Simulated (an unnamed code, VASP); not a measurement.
**One calculation of ZnCu2SnS4, two programs**

File INCAR:

```
SYSTEM = ZnCu2SnS4
ALGO     = Normal         ! electronic algorithm
EDIFF    = 1E-6           ! SCF threshold, eV
ENCUT    = 520            ! plane-wave cutoff, eV
GGA      = PS             ! functional
ISIF     = 2              ! what is computed and relaxed
ISMEAR   = -1             ! smearing method
KPAR     = 4            
LASPH    = .True.         ! aspherical terms in the spheres
LCHARG   = .False.        ! write CHGCAR
LREAL    = .False.        ! projectors in reciprocal space
LWAVE    = .False.        ! write WAVECAR
NBANDS   = 46             ! bands
NELM     = 80             ! most SCF steps
PREC     = Accurate       ! precision mode
SIGMA    = 0.05           ! smearing width, eV
```

Contents of KPOINTS:

```
k-points
0
Gamma
  7 7 7
  0 0 0
```

POSCAR

```
ZnCu2SnS4
1.0
   -2.7171000000      2.7171000000      5.4248000000
    2.7171000000     -2.7171000000      5.4248000000
    2.7171000000      2.7171000000     -5.4248000000
Sn Zn Cu S
1 1 2 4
Direct
    0.4998870000      0.4953600000     -0.0092350000
    0.2574170000      0.7540930000      0.5053350000
    0.7530980000      0.2518030000      0.5040450000
   -0.0003670000      0.0002110000      0.0072980000
    0.6284600000      0.6255400000      0.5003960000
    0.8998190000      0.3810510000      0.0073280000
    0.1144790000      0.1130740000      0.4924800000
    0.3780130000      0.8939170000      1.0150250000
```

File input.yaml:

```yaml
crystal:
  lattice:
    - [-2.7171, 2.7171, 5.4248]
    - [2.7171, -2.7171, 5.4248]
    - [2.7171, 2.7171, -5.4248]
  atoms:
    - { symbol: Sn, position: [0.499887, 0.49536, -0.009235] }
    - { symbol: Zn, position: [0.257417, 0.754093, 0.505335] }
    - { symbol: Cu, position: [0.753098, 0.251803, 0.504045] }
    - { symbol: Cu, position: [-0.000367, 0.000211, 0.007298] }
    - { symbol: S, position: [0.62846, 0.62554, 0.500396] }
    - { symbol: S, position: [0.899819, 0.381051, 0.007328] }
    - { symbol: S, position: [0.114479, 0.113074, 0.49248] }
    - { symbol: S, position: [0.378013, 0.893917, 1.015025] }
hamiltonian:
  xc: pbesol
  pseudopotentials: { kind: paw }
kpoints:
  mp_grid: { grid: [7, 7, 7] }
scf:
  occupations: { method: fermi_dirac, width: 0.05 }
output:
  forces: true
  stress: true
  eigenvalues: true
```

Change from the starting cell: atoms moved at random, drawn with an rms of 0.05 Å.

Alike in both runs: task single point; functional PBEsol; k mesh 7 × 7 × 7; occupations fermi-dirac, width 0.05 eV; no spin polarisation.

```csv
,VASP,unnamed code
version,VASP 6.6.1,unnamed code
potentials or method,"VASP PAW PBE potentials, release 64 (Sn_d, Zn, Cu, S)",unnamed-code PAW
plane-wave cutoff (eV),520,420
valence electrons in the cell,72,88
```

VASP gave:

```
gap on the k mesh at the Fermi level (eV)                     : 0.25
least direct gap on the mesh (eV)                             : 0.25
pressure (GPa)                                                : -1.5
traceless stress, the component that is largest in VASP (GPa) : 0.50
rms of the force components (eV/Å)                            : 0.347
```

Task: Estimate the unnamed code's values.

Result: gap on the k mesh at the Fermi level (eV): 0.23; least direct gap on the mesh (eV): 0.23; pressure (GPa): -1.6; traceless stress, the component that is largest in VASP (GPa): 0.50; rms of the force components (eV/Å): 0.357.

VASP's potentials were made for PBE, not for PBEsol. Atom by atom the forces differ by 0.016 eV/Å (rms over components). With one functional, cell and mesh, what is left measures potentials, basis and numerics. VASP's potentials hold 72 valence electrons a cell and the unnamed code's 88, so a difference there can come from the potentials and not from the codes.

Noted on the unnamed code's run: odd divisions of the mesh miss points on the zone boundary, where band edges often lie, so the gap on the mesh can be too wide.

Cost of the runs:

|  | VASP | unnamed code |
| --- | --- | --- |
| wall time | not given | 44 s |
| run on | 4 cores (one MPI rank each) | 4 threads |
| processor | Intel Xeon 6975P-C (Granite Rapids) | Arm Neoverse V1 |
| launch command | `mpirun -np 4 vasp_std > vasp.out` | `dft run input.yaml --threads 4 --pin off --max-ram 11264MiB --backend cpu --events-out ev --progress --plain --runs-dir out` |

Each run was timed once on a shared host, so it is rough. A time includes anything else that the run computed. The unnamed code was a development build. These times show the scale of the cost.
